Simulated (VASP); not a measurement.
Wanted: the native input for a VASP 6.6.1 run.

```yaml
Task: single point
Functional: PBE
Potentials_or_basis: VASP PAW PBE potentials, release 64 (Mg, Re, P)
Cutoff: 600 eV
k_mesh: 4 × 4 × 4
Occupations: gaussian, width 0.2 eV
Spin: no spin polarisation
Dipole_correction: no
Further_INCAR_settings: ALGO = Normal; EDIFF = 1e-06; NBANDS = 20
```

The structure of MgReP3 lies in POSCAR:

```
MgReP3
1.0
    2.7615352268      1.5943731066      3.5514991798
   -2.7615352268      1.5943731066      3.5514991798
    0.0000000000     -3.1887462131      3.5514991798
Mg Re P
1 1 3
Direct
    0.5000000000      0.5000000000      0.5000000000
    0.0000000000      0.0000000000      0.0000000000
    0.0000000000      0.0000000000      0.5000000000
    0.5000000000      0.0000000000      0.0000000000
    0.0000000000      0.5000000000      0.0000000000
```

The cell was generated, and may not be a known phase.

One way to write it, as run:

INCAR

```
ALGO = Normal
EDIFF = 1E-6
ENCUT = 600
GGA = PE
GGA_COMPAT = False
ISIF = 2
ISMEAR = 0
LASPH = True
LCHARG = True
LELF = True
LREAL = False
LVHAR = True
LWAVE = False
NBANDS = 20
NELM = 120
PREC = Accurate
SIGMA = 0.2
```

KPOINTS

```
k-points
0
Gamma
  4 4 4
```

Potentials or basis: VASP PAW PBE potentials, release 64 (Mg, Re, P).

Launch:

```console
$ cat potpaw_PBE.64/Mg/POTCAR potpaw_PBE.64/Re/POTCAR potpaw_PBE.64/P/POTCAR > POTCAR
$ mpirun -np 1 vasp_std > vasp.out
```

Results of the run:

```json
{
 "Pressure": "0.6 GPa",
 "Band gap on the k mesh": "zero (bands 12 and 13 overlap by 0.74 eV)"
}
```

Caveat: spin-orbit coupling is left out, which moves the levels of the heavy elements.

Wall time 42 s on 1 thread of Intel Xeon 8481C (shared host), peak memory 0.26 GiB.
